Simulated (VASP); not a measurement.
Set up this calculation in VASP 6.6.1, as the native input.

| Property | Result |
| --- | --- |
| Task | single point |
| Functional | PBE |
| Potentials or basis | VASP PAW PBE potentials, release 64 (W_sv, Ge_d) |
| Cutoff | 410 eV |
| k mesh | 14 × 14 × 14 |
| Occupations | fermi-dirac, width 0.05 eV |
| Spin | no spin polarisation |
| Dipole correction | no |
| k mesh for the DOS | 21 × 21 × 21 |
| Occupations for the DOS | tetrahedron |
| Further INCAR settings | ALGO = Normal; EDIFF = 1e-06 |

GeW (CsCl type):

```
W Ge
1.0
     2.30963    0.00000    0.00000
     0.00000    2.30963    0.00000
     0.00000    0.00000    2.30963
W Ge
1 1
Cartesian
  0.0000 0.0000 0.0000
  1.1548 1.1548 1.1548
```

The input as run:

POSCAR

```
GeW
1.0
    2.3096341667      0.0000000000      0.0000000000
    0.0000000000      2.3096341667      0.0000000000
    0.0000000000      0.0000000000      2.3096341667
W Ge
1 1
Direct
    0.0000000000      0.0000000000      0.0000000000
    0.5000000000      0.5000000000      0.5000000000
```

INCAR.step1

```
ALGO = Normal
EDIFF = 1E-6
ENCUT = 410
GGA = PE
GGA_COMPAT = False
ISIF = 2
ISMEAR = -1
LASPH = True
LCHARG = True
LMAXMIX = 4
LORBIT = 11
LREAL = False
LWAVE = False
NBANDS = 21
NEDOS = 2001
NELM = 120
PREC = Accurate
SIGMA = 0.05
```

KPOINTS.step1

```
k-points
0
Gamma
  14 14 14
```

INCAR.step2

```
ALGO = Normal
EDIFF = 1E-6
ENCUT = 410
GGA = PE
GGA_COMPAT = False
ICHARG = 11
ISIF = 2
ISMEAR = -5
LASPH = True
LCHARG = False
LMAXMIX = 4
LORBIT = 11
LREAL = False
LWAVE = False
NEDOS = 2001
NELM = 120
PREC = Accurate
SIGMA = 0.05
```

KPOINTS.step2

```
k-points
0
Gamma
  21 21 21
```

Potentials or basis: VASP PAW PBE potentials, release 64 (W_sv, Ge_d).

The run is started by

```bash
$ cat potpaw_PBE.64/W_sv/POTCAR potpaw_PBE.64/Ge_d/POTCAR > POTCAR
$ cp INCAR.step1 INCAR
$ cp KPOINTS.step1 KPOINTS
$ mpirun -np 1 vasp_std > vasp.out
$ cp INCAR.step2 INCAR
$ cp KPOINTS.step2 KPOINTS
$ mpirun -np 1 vasp_std > vasp.out
```

It took 37 s on 1 thread of AMD EPYC (Zen 3), on a shared host, peak memory 0.14 GiB.
